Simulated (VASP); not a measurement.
## Cr: single point with LDA

The system is Cr.

```xyz
1
Lattice="-1.3942 1.3942 1.3942 1.3942 -1.3942 1.3942 1.3942 1.3942 -1.3942" Properties=species:S:1:pos:R:3 pbc="T T T"
Cr    0.0000    0.0000    0.0000
```

| Item | Value |
| --- | --- |
| Program | VASP 6.6.1 |
| Task | single point |
| Functional | LDA |
| Potentials or basis | VASP PAW LDA potentials, release 64 (Cr_pv) |
| Cutoff | 500 eV |
| k mesh | 16 × 16 × 16 |
| Occupations | fermi-dirac, width 0.1 eV |
| Spin | non-collinear spin, zero start, spin-orbit coupling |
| Starting moments | [[0.0, 0.0, 0.0]] μB |
| Dipole correction | no |
| Further INCAR settings | ALGO = Normal; EDIFF = 1e-06; NBANDS = 23 |

```
Pressure                                              : 0.0 GPa
Net moment                                            : 0.00 μB per cell
Valence electrons inside the program's atomic spheres : Cr 11.21
```

Moments on the atoms (μB; x, y, z):
```
Cr  0.00 0.00 0.00
```

It took 56 s on 1 thread of Intel Xeon 8481C, on a shared host, peak memory 0.17 GiB.
